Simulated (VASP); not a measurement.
Set up this calculation in VASP 6.6.1, as the native input.

```
Task                   : single point
Functional             : PBEsol
Potentials or basis    : VASP PAW PBE potentials, release 64 (Hg, Te)
Cutoff                 : 500 eV
k mesh                 : 4 × 4 × 4
Occupations            : fermi-dirac, width 0.05 eV
Spin                   : no spin polarisation
Dipole correction      : no
Further INCAR settings : ALGO = Normal; EDIFF = 1e-06; NBANDS = 16
```

The structure of HgTe lies in POSCAR:

```
HgTe
1.0
    4.5807370380     -0.0000000138     -0.0000000404
   -3.5190043789      2.9325347385     -0.0000000404
   -0.5308662915     -1.4662672574      4.3071328192
Hg Te
1 1
Direct
    0.2500000000      0.7500000000      0.5000000000
    0.0000000000      0.0000000000      0.0000000000
```

One way to write it, as run:

INCAR

```
SYSTEM = HgTe
PREC = Accurate ; ENCUT = 500
EDIFF = 1E-6 ; ISMEAR = -1
SIGMA = 0.05 ; LREAL = .FALSE.
LASPH = .TRUE. ; NELM = 120
ALGO = Normal ; ISIF = 2
LWAVE = .FALSE. ; LCHARG = .FALSE.
GGA = PS ; NBANDS = 16
GGA_COMPAT = .FALSE.
```

KPOINTS

```
Automatic mesh
0
G
  4 4 4
  0 0 0
```

Potentials or basis: VASP PAW PBE potentials, release 64 (Hg, Te).

Launch:

```sh
$ cat potpaw_PBE.64/Hg/POTCAR potpaw_PBE.64/Te/POTCAR > POTCAR
$ mpirun -np 1 vasp_std > vasp.out
```

It gave:

| Property | Result |
| --- | --- |
| Pressure | -3.4 GPa |
| Band gap on the k mesh | zero (bands 9 and 10 overlap by 2.33 eV) |

Caveat: the k points lie up to 0.57 Å⁻¹ apart, too coarse for converged energies and pressures of a metal; the PAW data sets were made with another functional, which shifts forces and pressure a little; spin-orbit coupling is left out, which moves the levels of the heavy elements.

Run time: 15 s on 1 thread of Intel Xeon 8481C (shared host), peak memory 0.2 GiB.
